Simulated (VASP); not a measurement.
# MgS (Fm-3m) in VASP: further runs, part 2 of 2

VASP 6.6.1. The steps go on from the part before.

**5. Single point, LDA**

INCAR

```
PREC = Accurate
ENCUT = 600
EDIFF = 1E-6
ISMEAR = 0
SIGMA = 0.01
LREAL = F
LASPH = T
NELM = 120
ALGO = Normal
ISIF = 2
LWAVE = F
LCHARG = F
GGA = CA
NBANDS = 11
GGA_COMPAT = F
```

KPOINTS

```
regular mesh
0
Gamma
  4 4 4
```

POSCAR

```
MgS
1.0
    0.0000000000      2.6015177400      2.6015177400
    2.6015177400      0.0000000000      2.6015177400
    2.6015177400      2.6015177400      0.0000000000
Mg S
1 1
Direct
    0.0000000000      0.0000000000      0.0000000000
    0.5000000000      0.5000000000      0.5000000000
```

Potentials or basis: VASP PAW LDA potentials, release 64 (Mg, S).

Started as:

```sh
> cat potpaw_LDA.64/Mg/POTCAR potpaw_LDA.64/S/POTCAR > POTCAR
> mpirun -np 1 vasp_std > vasp.out
```

OUTCAR:

```text
PREC = Accurate
   ENCUT = 600
   EDIFF = 1E-6
   ISMEAR = 0
   LREAL = F
   LASPH = T
   NELM = 120
   ISIF = 2
   GGA = CA

 ion  position               nearest neighbor table
   1  0.000  0.000  0.000-   2 2.60   2 2.60   2 2.60   2 2.60   2 2.60   2 2.60
   2  0.500  0.500  0.500-   1 2.60   1 2.60   1 2.60   1 2.60   1 2.60   1 2.60

  LATTYP: Found a face centered cubic cell.
 ALAT       =     5.2030354800

  Lattice vectors:

 A1 = (   0.0000000000,   2.6015177400,   2.6015177400)
 A2 = (   2.6015177400,   0.0000000000,   2.6015177400)
 A3 = (   2.6015177400,   2.6015177400,   0.0000000000)

Analysis of symmetry for initial positions (statically):
=====================================================================
 Subroutine PRICEL returns:
 Original cell was already a primitive cell.

 Routine SETGRP: Setting up the symmetry group for a
 face centered cubic supercell.

 Subroutine GETGRP returns: Found 48 space group operations
 (whereof 48 operations were pure point group operations)
 out of a pool of 48 trial point group operations.

The static configuration has the point symmetry O_h .

Analysis of symmetry for dynamics (positions and initial velocities):
=====================================================================
 Subroutine PRICEL returns:
 Original cell was already a primitive cell.

 Routine SETGRP: Setting up the symmetry group for a
 face centered cubic supercell.

 Subroutine GETGRP returns: Found 48 space group operations
 (whereof 48 operations were pure point group operations)
 out of a pool of 48 trial point group operations.

The dynamic configuration has the point symmetry O_h .

 Subroutine INISYM returns: Found 48 space group operations
 (whereof 48 operations are pure point group operations),
 and found     1 'primitive' translations

----------------------------------------------------------------------------------------
[... 101 lines left out ...]
   GGA     = CA    functional components
   LHFCALC =     F    Hartree Fock is set to
   AEXX    =    0.0000 exact exchange contribution
   IVDW    =     0    specifies the selected vdW correction
   LEPSILON=     F    determine dielectric tensor
   LRPA    =     F    only Hartree local field effects (RPA)
 non-spin polarized calculation
 Gauss-broadening in eV      SIGMA  =   0.01
  energy-cutoff  :      600.00
  volume of cell :       35.21
 maximum number of plane-waves:      1211
 NGX is ok and might be reduce to    30
   NGX = 15   NGY = 15   NGZ = 15

 number of electron       7.9999999 magnetization

 Free energy of the ion-electron system (eV)
  ---------------------------------------------------
  ext. energy  EPLUGINS =         0.00000000
  ---------------------------------------------------
  free energy    TOTEN  =        -9.51910911 eV

  energy without entropy =       -9.51910911  energy(sigma->0) =       -9.51910911

 E-fermi :   3.6701     XC(G=0):  -9.9831

 val. band max:        3.6128100717   @ k =   0.0000   0.0000   0.0000
 cond. band min:       6.1413502822   @ k =   0.5000   0.5000   0.0000
 fundamental gap:      2.5285402106
 Fermi energy:         3.6700602777

 k-point     1 :       0.0000    0.0000    0.0000
  band No.  band energies     occupation
      1      -9.0311      2.00000
      2       3.6128      2.00000
      3       3.6128      2.00000
      4       3.6128      2.00000
      5       7.0888      0.00000
      6      11.4265      0.00000
      7      11.4265      0.00000
      8      11.4265      0.00000
      9      13.8582      0.00000
     10      13.8582      0.00000
     11      15.9380      0.00000
[... 85 lines left out ...]
 k-point     8 :      -0.2500    0.5000    0.2500
  band No.  band energies     occupation
      1      -7.2631      2.00000
      2       0.3205      2.00000
      3       0.3205      2.00000
      4       1.1835      2.00000
      5       8.6724      0.00000
      6      11.4347      0.00000
      7      11.4347      0.00000
      8      11.4549      0.00000
      9      17.6628      0.00000
     10      17.6628      0.00000
     11      19.1555      0.00000

------------------------ aborting loop because EDIFF is reached ----------------------------------------

  FORCE on cell =-STRESS in cart. coord.  units (eV):
  Direction    XX          YY          ZZ          XY          YZ          ZX
  --------------------------------------------------------------------------------------
  -------------------------------------------------------------------------------------
  Total       -0.7540491     -0.7540491     -0.7540491      0.0000000      0.0000000     -0.0000000
  in kB      -34.3083490    -34.3083490    -34.3083490      0.0000000      0.0000000     -0.0000000
  external PRESSURE =     -34.3083490 kB  Pullay stress =       0.0000000 kB

 VOLUME and BASIS-vectors are now :
 -----------------------------------------------------------------------------
  energy-cutoff  :      600.00
  volume of cell :       35.21
      direct lattice vectors                 reciprocal lattice vectors
     0.000000000  2.601517740  2.601517740    -0.192195499  0.192195499  0.192195499
     2.601517740  0.000000000  2.601517740     0.192195499 -0.192195499  0.192195499
     2.601517740  2.601517740  0.000000000     0.192195499  0.192195499 -0.192195499

 POSITION                                       TOTAL-FORCE (eV/Angst)
 -----------------------------------------------------------------------------------
      0.00000      0.00000      0.00000        -0.000000      0.000000      0.000000
      2.60152      2.60152      2.60152         0.000000     -0.000000     -0.000000
 -----------------------------------------------------------------------------------
    total drift:                               -0.000000     -0.000000      0.000000

  FREE ENERGIE OF THE ION-ELECTRON SYSTEM (eV)
  ---------------------------------------------------
  free  energy   TOTEN  =        -9.5191091099 eV

  energy  without entropy=       -9.5191091099  energy(sigma->0) =       -9.51910911
```

stdout:

```text
POSCAR found type information on POSCAR MgS
 POSCAR found :  2 types and       2 ions
 scaLAPACK will be used
 LDA part: xc-table for (Slater(with rela. corr.)+CA(PZ))
 , standard interpolation
 POSCAR, INCAR and KPOINTS ok, starting setup
 FFT: planning ... GRIDC
 FFT: planning ... GRID_SOFT
 FFT: planning ... GRID
 WAVECAR not read
 entering main loop
```

It took 4.7 s on 1 thread of Intel Xeon 8481C, shared host; peak memory 0.14 GiB.

What came out:

| Property | Result |
| --- | --- |
| Free energy | -9.5191 eV |
| Pressure | -3.4 GPa |
| Band gap on the k mesh | 2.53 eV (least direct gap 3.48 eV) |

Caveat: the k points lie up to 0.52 Å⁻¹ apart. A k mesh can miss the band edges.

**6. Single point, r2SCAN**

POSCAR is that of step 5.

INCAR.step1

```
SYSTEM = MgS
ALGO     = Normal         ! electronic algorithm
EDIFF    = 1E-5           ! SCF threshold, eV
ENCUT    = 660            ! plane-wave cutoff, eV
GGA      = PE             ! functional
GGA_COMPAT= .False.      
ISMEAR   = 0              ! smearing method
LASPH    = .True.         ! aspherical terms in the spheres
LCHARG   = .False.        ! write CHGCAR
LREAL    = .False.        ! projectors in reciprocal space
LWAVE    = .True.         ! write WAVECAR
NBANDS   = 11             ! bands
NELM     = 120            ! most SCF steps
PREC     = Accurate       ! precision mode
SIGMA    = 0.01           ! smearing width, eV
```

INCAR.step2

```
SYSTEM = MgS
ALGO     = Normal         ! electronic algorithm
EDIFF    = 1E-6           ! SCF threshold, eV
ENCUT    = 660            ! plane-wave cutoff, eV
GGA_COMPAT= .False.      
ISIF     = 2              ! what is computed and relaxed
ISMEAR   = 0              ! smearing method
ISTART   = 1            
LASPH    = .True.         ! aspherical terms in the spheres
LCHARG   = .False.        ! write CHGCAR
LMIXTAU  = .True.       
LREAL    = .False.        ! projectors in reciprocal space
LWAVE    = .False.        ! write WAVECAR
METAGGA  = R2SCAN         ! meta-GGA
NBANDS   = 11             ! bands
NELM     = 120            ! most SCF steps
PREC     = Accurate       ! precision mode
SIGMA    = 0.01           ! smearing width, eV
```

KPOINTS

```
k-points
0
Gamma
  4 4 4
  0 0 0
```

Potentials or basis: VASP PAW PBE potentials, release 64 (Mg, S).

Started as:

```sh
> cat potpaw_PBE.64/Mg/POTCAR potpaw_PBE.64/S/POTCAR > POTCAR
> cp INCAR.step1 INCAR
> mpirun -np 1 vasp_std > vasp.out
> cp INCAR.step2 INCAR
> mpirun -np 1 vasp_std > vasp.out
```

Wall time 28 s (1 thread of Intel Xeon 8481C, shared host); peak memory 0.19 GiB.

It converged, with:

```yaml
Free_energy: -15.4714 eV
Pressure: -0.1 GPa
Band_gap_on_the_k_mesh: 3.41 eV (least direct gap 4.61 eV)
```

Levels at points of the mesh, in eV from the valence-band top:
```
           k point  band 2  band 3  band 4  band 5  band 6  band 7
(0.00, 0.00, 0.00)    0.00    0.00    0.00    4.61    8.52    8.52
(0.50, 0.00, 0.00)   -4.89   -0.62   -0.62    5.20    7.49    7.49
(0.50, 0.50, 0.00)   -4.28   -1.73   -1.73    3.41    4.91   13.14
```

Caveat: the k points lie up to 0.52 Å⁻¹ apart; the PAW data sets were made with another functional, which shifts forces and pressure a little.

**7. The runs side by side**

| level | potentials or basis | k mesh | cutoff (eV) | gap on the mesh (eV) | pressure (GPa) |
| --- | --- | --- | --- | --- | --- |
| PBEsol | VASP PAW PBE potentials, release 64 (Mg, S) | 4 × 4 × 4 | 600 | 2.68 | -0.7 |
| LDA | VASP PAW LDA potentials, release 64 (Mg, S) | 4 × 4 × 4 | 600 | 2.53 | -3.4 |
| PBE | VASP PAW PBE potentials, release 64 (Mg, S) | 8 × 8 × 8 | 600 | 2.78 | 0.9 |
| r2SCAN | VASP PAW PBE potentials, release 64 (Mg, S) | 4 × 4 × 4 | 660 | 3.41 | -0.1 |

Alike in all rows: task single point; no spin polarisation; cell as given; smearing gaussian 0.01 eV.

Caveats: some runs use coarse meshes; the PAW data sets were made with another functional, which shifts forces and pressure a little (at least some runs).

Absolute energies hang on the potentials; compare differences alone.
